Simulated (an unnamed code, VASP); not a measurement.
**Si: VASP beside the unnamed code**

INCAR

```
PREC     = Accurate       # precision mode
ENCUT    = 520            # plane-wave cutoff, eV
EDIFF    = 1E-8           # SCF threshold, eV
ISMEAR   = -1             # smearing method
SIGMA    = 0.05           # smearing width, eV
LREAL    = False          # projectors in reciprocal space
LASPH    = True           # aspherical terms in the spheres
NELM     = 100            # most SCF steps
ALGO     = Normal         # electronic algorithm
ISIF     = 2              # what is computed and relaxed
LWAVE    = False          # write WAVECAR
LCHARG   = False          # write CHGCAR
GGA      = CA             # functional
LEFG     = True         
NBANDS   = 11             # bands
```

File KPOINTS:

```
Automatic mesh
0
Gamma
  16 16 16
```

Contents of POSCAR:

```
Si
1.0
   -2.1834700000      2.2974450000      1.2750000000
    2.1834700000     -2.2974450000      1.2750000000
    2.1834700000      2.2974450000     -1.2750000000
Si
2
Direct
    0.8070000000      0.5570000000      0.2500000000
    0.1930000000      0.4430000000      0.7500000000
```

Input for the unnamed code:

```yaml
crystal:
  lattice:
    - [-2.18347, 2.297445, 1.275]
    - [2.18347, -2.297445, 1.275]
    - [2.18347, 2.297445, -1.275]
  atoms:
    - { symbol: Si, position: [0.807, 0.557, 0.25] }
    - { symbol: Si, position: [0.193, 0.443, 0.75] }
kpoints:
  mp_grid: { grid: [16, 16, 16] }
scf:
  occupations: { method: fermi_dirac, width: 0.05 }
hamiltonian:
  xc: lda
  pseudopotentials: { kind: all_electron, datasets: crystal }
output:
  forces: true
  stress: true
  eigenvalues: true
  efg: { contact_densities: true }
```

Change from the starting cell: equal xx and yy strain of -3 %, crystal datasets.

Alike in both runs: task electric field gradients; functional LDA; k mesh 16 × 16 × 16; occupations fermi-dirac, width 0.05 eV; no spin polarisation.

|  | VASP | unnamed code |
| --- | --- | --- |
| version | VASP 6.6.1 | unnamed code |
| potentials or method | VASP PAW LDA potentials, release 64 (Si), cutoff 520 eV | all-electron PAW with datasets made for the crystal, scalar-relativistic |

|  | VASP | unnamed code | unnamed code less VASP |
| --- | --- | --- | --- |
| pressure (GPa) | 22.8 | 22.6 | -0.25 |
| traceless stress, the component that is largest in VASP (GPa) | 6.61 | 6.54 | -0.067 |
| rms of the force components (eV/Å) | 0.021 | 0.021 | -0.0001 |
| size of Vzz on the site where it differs most (V/Å²) | 32.7 | 31.2 | -1.42 |

LDA's correlation is that of Perdew and Zunger in VASP and of Perdew and Wang (1992) in the unnamed code. Atom by atom the forces differ by 0.000 eV/Å (rms over components). The unnamed code ran all-electron here, and VASP with PAW potentials.

Run times:

- unnamed code: 11 s of wall time on 1 thread of an Intel Xeon 6975P-C (Granite Rapids), started by `dft run input.yaml --threads 1 --pin off --max-ram 3072MiB --backend cpu --events-out ev --progress --plain --runs-dir out`.

Each time is that of a single run on a shared host, so it is rough. A time includes anything else that the run computed. The unnamed code was a development build.
